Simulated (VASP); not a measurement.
# CeC (F-43m) in VASP: single point with PBEsol

Aim: the single point of CeC with PBEsol.

Everything below comes from runs of VASP 6.6.1. Logs are shortened: lines on timing, memory, paths and dates and some standing lists are left out, and cuts for length are marked.

### Step 1. The cell of the first run

Symmetry: F-43m, No. 216, cubic system. Conventional cell: a = 5.362 Å, b = 5.362 Å, c = 5.362 Å, α = 90.00°, β = 90.00°, γ = 90.00°. Ce (site symmetry -43m) has 4 C at 2.32 Å within 3.1 Å. Within 3.1 Å of C (site symmetry -43m) lie 4 Ce at 2.32 Å.

### Step 2. Single point, PBEsol

INCAR reads:

```
SYSTEM = CeC
PREC = Accurate ; ENCUT = 600
EDIFF = 1E-6 ; ISMEAR = 0
SIGMA = 0.05 ; LREAL = .False.
LASPH = .True. ; NELM = 200
ALGO = Normal ; ISIF = 2
LWAVE = .False. ; LCHARG = .False.
GGA = PS ; NBANDS = 15
GGA_COMPAT = .False. ; LMAXMIX = 6
```

KPOINTS reads:

```
Automatic mesh
0
Gamma
  10 10 10
  0 0 0
```

POSCAR reads:

```
CeC
1.0
    0.0000000000      2.6809837100      2.6809837100
    2.6809837100      0.0000000000      2.6809837100
    2.6809837100      2.6809837100      0.0000000000
Ce C
1 1
Direct
    0.0000000000      0.0000000000      0.0000000000
    0.2500000000      0.2500000000      0.2500000000
```

Potentials or basis: VASP PAW PBE potentials, release 64 (Ce, C).

Command:

```
> cat potpaw_PBE.64/Ce/POTCAR potpaw_PBE.64/C/POTCAR > POTCAR
> mpirun -np 1 vasp_std > vasp.out
```

OUTCAR:

```text
SYSTEM = CeC
   PREC = Accurate
   ENCUT = 600
   EDIFF = 1E-6
   ISMEAR = 0
   LREAL = .False.
   LASPH = .True.
   NELM = 200
   ISIF = 2
   GGA = PS

 ion  position               nearest neighbor table
   1  0.000  0.000  0.000-   2 2.32   2 2.32   2 2.32   2 2.32
   2  0.250  0.250  0.250-   1 2.32   1 2.32   1 2.32   1 2.32

  LATTYP: Found a face centered cubic cell.
 ALAT       =     5.3619674200

  Lattice vectors:

 A1 = (   0.0000000000,   2.6809837100,   2.6809837100)
 A2 = (   2.6809837100,   0.0000000000,   2.6809837100)
 A3 = (   2.6809837100,   2.6809837100,   0.0000000000)

Analysis of symmetry for initial positions (statically):
=====================================================================
 Subroutine PRICEL returns:
 Original cell was already a primitive cell.

 Routine SETGRP: Setting up the symmetry group for a
 face centered cubic supercell.

 Subroutine GETGRP returns: Found 24 space group operations
 (whereof 24 operations were pure point group operations)
 out of a pool of 48 trial point group operations.

The static configuration has the point symmetry T_d .

Analysis of symmetry for dynamics (positions and initial velocities):
=====================================================================
 Subroutine PRICEL returns:
 Original cell was already a primitive cell.

 Routine SETGRP: Setting up the symmetry group for a
 face centered cubic supercell.

 Subroutine GETGRP returns: Found 24 space group operations
 (whereof 24 operations were pure point group operations)
 out of a pool of 48 trial point group operations.

The dynamic configuration has the point symmetry T_d .

 Subroutine INISYM returns: Found 24 space group operations
 (whereof 24 operations are pure point group operations),
 and found     1 'primitive' translations

----------------------------------------------------------------------------------------

                                     Primitive cell

  volume of cell :      38.5401

  direct lattice vectors                    reciprocal lattice vectors
     0.000000000  2.680983710  2.680983710    -0.186498709  0.186498709  0.186498709
     2.680983710  0.000000000  2.680983710     0.186498709 -0.186498709  0.186498709
     2.680983710  2.680983710  0.000000000     0.186498709  0.186498709 -0.186498709

  length of vectors
     3.791483523  3.791483523  3.791483523     0.323025239  0.323025239  0.323025239

  position of ions in fractional coordinates (direct lattice)
     0.000000000  0.000000000  0.000000000
     0.250000000  0.250000000  0.250000000

  ion indices of the primitive-cell ions
   primitive index   ion index
                 1           1
[... 87 lines left out ...]
   EFERMI =   0.00;   METHOD = LEGACY
   ISMEAR =     0;   SIGMA  =   0.05  broadening in eV -4-tet -1-fermi 0-gaus
   EFERMI_NEDOS =   21; number of points for ismear=-14 and -15
   IALGO  =     38    algorithm
   IMIX   =      4    mixing-type and parameters
     AMIX     =   0.40;   BMIX     =  1.00
     AMIX_MAG =   1.60;   BMIX_MAG =  1.00
  volume/ion in A,a.u.               =      19.27       130.04
  Fermi-wavevector in a.u.,A,eV,Ry     =   1.221267  2.307860 20.292998  1.491493
  Thomas-Fermi vector in A             =   2.356455
   LORBIT       =      0    0 simple, 1 ext, 2 COOP (PROOUT), +10 PAW based schemes
   GGA     = PS    functional components
   LHFCALC =     F    Hartree Fock is set to
   AEXX    =    0.0000 exact exchange contribution
   IVDW    =     0    specifies the selected vdW correction
   LEPSILON=     F    determine dielectric tensor
   LRPA    =     F    only Hartree local field effects (RPA)
 non-spin polarized calculation
 Gauss-broadening in eV      SIGMA  =   0.05
  energy-cutoff  :      600.00
  volume of cell :       38.54
 maximum number of plane-waves:      1307
   NGX = 15   NGY = 15   NGZ = 15

 number of electron      15.9999999 magnetization

 Free energy of the ion-electron system (eV)
  ---------------------------------------------------
  ext. energy  EPLUGINS =         0.00000000
  ---------------------------------------------------
  free energy    TOTEN  =       -15.83509028 eV

  energy without entropy =      -15.83500280  energy(sigma->0) =      -15.83504654

 E-fermi :   6.3764     XC(G=0): -10.6710

 val. band max:        6.3253025016   @ k =   0.5000   0.5000   0.0000
 cond. band min:       6.3813954599   @ k =   0.0000   0.0000   0.0000
 fundamental gap:      0.0560929583
 Fermi energy:         6.3764334300

 k-point     1 :       0.0000    0.0000    0.0000
  band No.  band energies     occupation
      1     -27.4991      2.00000
      2      -9.7376      2.00000
      3      -9.7376      2.00000
      4      -9.7376      2.00000
      5      -2.4258      2.00000
      6       4.0967      2.00000
      7       4.0967      2.00000
      8       4.0967      2.00000
      9       6.3814      0.88839
     10       7.2522      0.00000
     11       7.2522      0.00000
     12       7.2522      0.00000
     13       7.4664      0.00000
     14       7.4664      0.00000
[... 401 lines left out ...]
      2     -11.0302      2.00000
      3     -10.1983      2.00000
      4     -10.1456      2.00000
      5      -1.0267      2.00000
      6       3.4330      2.00000
      7       5.7312      2.00000
      8       5.7626      2.00000
      9       7.0264      0.00000
     10       7.1729      0.00000
     11       7.1918      0.00000
     12       7.2714      0.00000
     13       7.2833      0.00000
     14       7.8444      0.00000
     15       7.9837      0.00000

 [... further k-points ...]

------------------------ aborting loop because EDIFF is reached ----------------------------------------

  FORCE on cell =-STRESS in cart. coord.  units (eV):
  Direction    XX          YY          ZZ          XY          YZ          ZX
  --------------------------------------------------------------------------------------
  -------------------------------------------------------------------------------------
  Total        0.8222149      0.8222149      0.8222149      0.0000000     -0.0000000      0.0000000
  in kB       34.1808943     34.1808943     34.1808943      0.0000000     -0.0000000      0.0000000
  external PRESSURE =      34.1808943 kB  Pullay stress =       0.0000000 kB

 VOLUME and BASIS-vectors are now :
 -----------------------------------------------------------------------------
  energy-cutoff  :      600.00
  volume of cell :       38.54
      direct lattice vectors                 reciprocal lattice vectors
     0.000000000  2.680983710  2.680983710    -0.186498709  0.186498709  0.186498709
     2.680983710  0.000000000  2.680983710     0.186498709 -0.186498709  0.186498709
     2.680983710  2.680983710  0.000000000     0.186498709  0.186498709 -0.186498709

 POSITION                                       TOTAL-FORCE (eV/Angst)
 -----------------------------------------------------------------------------------
      0.00000      0.00000      0.00000        -0.000000     -0.000000     -0.000000
      1.34049      1.34049      1.34049         0.000000      0.000000      0.000000
 -----------------------------------------------------------------------------------
    total drift:                                0.000000      0.000000      0.000000

  FREE ENERGIE OF THE ION-ELECTRON SYSTEM (eV)
  ---------------------------------------------------
  free  energy   TOTEN  =       -15.8350902761 eV

  energy  without entropy=      -15.8350028049  energy(sigma->0) =      -15.83504654
```

OSZICAR:

```text
N       E                     dE             d eps       ncg     rms          rms(c)
DAV:   1     0.132324029109E+03    0.13232E+03   -0.74350E+03  1410   0.144E+03
DAV:   2    -0.203394913130E+01   -0.13436E+03   -0.11556E+03  1805   0.212E+02
DAV:   3    -0.197101715985E+02   -0.17676E+02   -0.16889E+02  1834   0.103E+02
[... 13 lines left out ...]
DAV:  17    -0.158352116403E+02    0.12007E-02   -0.41736E-03  2652   0.646E-01    0.352E-01
DAV:  18    -0.158351394634E+02    0.72177E-04   -0.15782E-04  1996   0.101E-01    0.207E-01
DAV:  19    -0.158350876402E+02    0.51823E-04   -0.16858E-04  2326   0.574E-02    0.788E-02
DAV:  20    -0.158350899710E+02   -0.23308E-05   -0.22481E-05  1848   0.451E-02    0.993E-03
DAV:  21    -0.158350902761E+02   -0.30513E-06   -0.23300E-06  1260   0.124E-02
   1 F= -.15835090E+02 E0= -.15835047E+02  d E =-.874712E-04
```

Run time: 54 s. Hardware: 1 thread of Intel Xeon 8481C, shared host; peak memory 0.21 GiB.

Results:

```yaml
Free_energy: -15.8351 eV
Pressure: 3.4 GPa
Band_gap_on_the_k_mesh: 0.06 eV (least direct gap 0.80 eV)
```

Levels at points of the mesh, in eV from the valence-band top:
| k point | band 4 | band 5 | band 6 | band 7 | band 8 | band 9 | band 10 | band 11 | band 12 | band 13 |
| --- | --- | --- | --- | --- | --- | --- | --- | --- | --- | --- |
| (0.00, 0.00, 0.00) | -16.06 | -8.75 | -2.23 | -2.23 | -2.23 | 0.06 | 0.93 | 0.93 | 0.93 | 1.14 |
| (0.50, 0.00, 0.00) | -16.27 | -7.70 | -1.55 | -1.55 | -0.33 | 0.56 | 0.84 | 0.88 | 0.88 | 1.10 |
| (0.50, 0.50, 0.00) | -16.59 | -7.26 | -3.16 | 0.00 | 0.00 | 0.80 | 0.80 | 0.87 | 0.97 | 0.97 |

Caveat: the cell stands under pressure; the PAW data sets were made with another functional, which shifts forces and pressure a little; spin-orbit coupling is left out, which moves the levels of the heavy elements; semilocal functionals describe open f shells poorly, which spoils levels, moments and volumes. Spin polarisation is off, so any magnetic state and its effect on volume and gap are missing.
